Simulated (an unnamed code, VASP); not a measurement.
## RuW7S16 in VASP and in the unnamed code

File INCAR:

```
SYSTEM = RuW7S16
PREC = Accurate
ENCUT = 520
EDIFF = 1E-6
ISMEAR = 0
SIGMA = 0.05
LREAL = Auto
LASPH = .True.
NELM = 150
ALGO = Normal
ISIF = 2
LWAVE = .False.
LCHARG = .False.
ISPIN = 2
MAGMOM = 4 0 0 0 0 0 0 0 0 0 0 0 0 0 0 0 0 0 0 0 0 0 0 0
LORBIT = 11
LMAXMIX = 4
LDAU = .True.
LDAUTYPE = 2
LDAUL = 2 -1 -1
LDAUU = 2 0 0
LDAUJ = 0 0 0
LDAUPRINT = 1
GGA = PS
NBANDS = 126
LUSENCCL = .False.
```

File KPOINTS:

```
Automatic mesh
0
Gamma
  3 3 2
  0 0 0
```

POSCAR

```
RuW7S16
1.0
    6.3064000000      0.0000000000      0.0000000000
   -3.1532000000      5.4615026000      0.0000000000
    0.0000000000      0.0000000000     12.3230000000
Ru W S
1 7 16
Direct
    0.1919375485      0.3812914823      0.2503727827
    0.1609918993      0.8176699247      0.2503426283
    0.6625197763      0.3216963756      0.2503432791
    0.6595185057      0.8174499737      0.2503463566
    0.3349836138      0.1672688404      0.7503563673
    0.3351423891      0.6672997351      0.7503561173
    0.8352751760      0.1672657648      0.7503561708
    0.8348162654      0.6666436942      0.7503555380
    0.1685397175      0.3340871035      0.6234789236
    0.1682348090      0.8340369164      0.6234718005
    0.6680771818      0.3331594399      0.6232837412
    0.6687838206      0.8340294753      0.6234715965
    0.3165817562      0.1660269149      0.1298375248
    0.3425980897      0.6823218762      0.1172837775
    0.8523157259      0.1656899040      0.1297936517
    0.8258654951      0.6486384353      0.1240156669
    0.1685390626      0.3340873518      0.8772335502
    0.1682344697      0.8340353127      0.8772407256
    0.6680785522      0.3331612603      0.8774282561
    0.6687827942      0.8340291830      0.8772401603
    0.3166061732      0.1660254562      0.3708605871
    0.3426547125      0.6824474654      0.3834340133
    0.8522750799      0.1656869564      0.3709130625
    0.8258680481      0.6486343243      0.3766657796
```

Input for the unnamed code:

```yaml
crystal:
  lattice:
    - [6.3064, 0.0, 0.0]
    - [-3.1532, 5.4615026, 0.0]
    - [0.0, 0.0, 12.323]
  atoms:
    - { symbol: Ru, position: [0.1919375485, 0.3812914823, 0.2503727827], spin: 4.0 }
    - { symbol: W, position: [0.1609918993, 0.8176699247, 0.2503426283] }
    - { symbol: W, position: [0.6625197763, 0.3216963756, 0.2503432791] }
    - { symbol: W, position: [0.6595185057, 0.8174499737, 0.2503463566] }
    - { symbol: W, position: [0.3349836138, 0.1672688404, 0.7503563673] }
    - { symbol: W, position: [0.3351423891, 0.6672997351, 0.7503561173] }
    - { symbol: W, position: [0.835275176, 0.1672657648, 0.7503561708] }
    - { symbol: W, position: [0.8348162654, 0.6666436942, 0.750355538] }
    - { symbol: S, position: [0.1685397175, 0.3340871035, 0.6234789236] }
    - { symbol: S, position: [0.168234809, 0.8340369164, 0.6234718005] }
    - { symbol: S, position: [0.6680771818, 0.3331594399, 0.6232837412] }
    - { symbol: S, position: [0.6687838206, 0.8340294753, 0.6234715965] }
    - { symbol: S, position: [0.3165817562, 0.1660269149, 0.1298375248] }
    - { symbol: S, position: [0.3425980897, 0.6823218762, 0.1172837775] }
    - { symbol: S, position: [0.8523157259, 0.165689904, 0.1297936517] }
    - { symbol: S, position: [0.8258654951, 0.6486384353, 0.1240156669] }
    - { symbol: S, position: [0.1685390626, 0.3340873518, 0.8772335502] }
    - { symbol: S, position: [0.1682344697, 0.8340353127, 0.8772407256] }
    - { symbol: S, position: [0.6680785522, 0.3331612603, 0.8774282561] }
    - { symbol: S, position: [0.6687827942, 0.834029183, 0.8772401603] }
    - { symbol: S, position: [0.3166061732, 0.1660254562, 0.3708605871] }
    - { symbol: S, position: [0.3426547125, 0.6824474654, 0.3834340133] }
    - { symbol: S, position: [0.8522750799, 0.1656869564, 0.3709130625] }
    - { symbol: S, position: [0.8258680481, 0.6486343243, 0.3766657796] }
basis:
  ecutwfc: 420
  ecutrho_ratio: 4
kpoints:
  mp_grid: { grid: [3, 3, 2] }
hamiltonian:
  xc: pbesol
  hubbard: { sites: [{ site: 0, l: d, u_eff: 2.0 }] }
scf:
  occupations: { method: gaussian, width: 0.05 }
  lower_state_search: "off"
  max_iter: 150
output:
  forces: true
  stress: true
  eigenvalues: true
  populations: true
  hubbard: { sites: [{ site: 0, l: d }] }
magnetization:
  spin_polarized: true
```

Alike in both runs: task single point; functional PBEsol; k mesh 3 × 3 × 2; occupations gaussian, width 0.05 eV; collinear spin; Hubbard terms Ru d U = 2.0 eV.

```csv
,VASP,unnamed code
version,VASP 6.6.1,unnamed code
potentials or method,"VASP PAW PBE potentials, release 64 (Ru_pv, W_sv, S)","scalar-relativistic, plane waves, PAW"
plane-wave cutoff (eV),520,420
valence electrons in the cell,208,210
```

```csv
,VASP,unnamed code,unnamed code less VASP
gap on the k mesh at the Fermi level (eV),0.42,0.41,-0.008
least direct gap on the mesh (eV),0.67,0.66,-0.009
pressure (GPa),0.5,0.5,-0.05
"traceless stress, the component that is largest in VASP (GPa)",-1.68,-1.68,-0.003
rms of the force components (eV/Å),0.014,0.003,-0.0109
net moment per atom (μB),0.00,0.00,0.000
```

VASP's potentials were made for PBE, not for PBEsol. The programs project onto different local orbitals, so the same U acts differently, and such runs can settle in different states. Atom by atom the forces differ by 0.014 eV/Å (rms over components). VASP's potentials hold 208 valence electrons a cell and the unnamed code's 210, so a difference there can come from the potentials and not from the codes. The unnamed code's warnings: seeded moment not kept.

Spin-orbit coupling is off throughout.

How long it took:

- unnamed code: 52 s of wall time on 8 threads of an Intel Xeon Platinum 8259CL (Skylake/Cascade Lake), started by `dft run input.yaml --threads 8 --pin off --max-ram 16384MiB --backend cpu --events-out ev --progress --plain --runs-dir out`.

Each time is that of a single run on a shared host, so it is rough. A time includes anything else that the run computed. The unnamed code was a development build. These times show the scale of the cost.
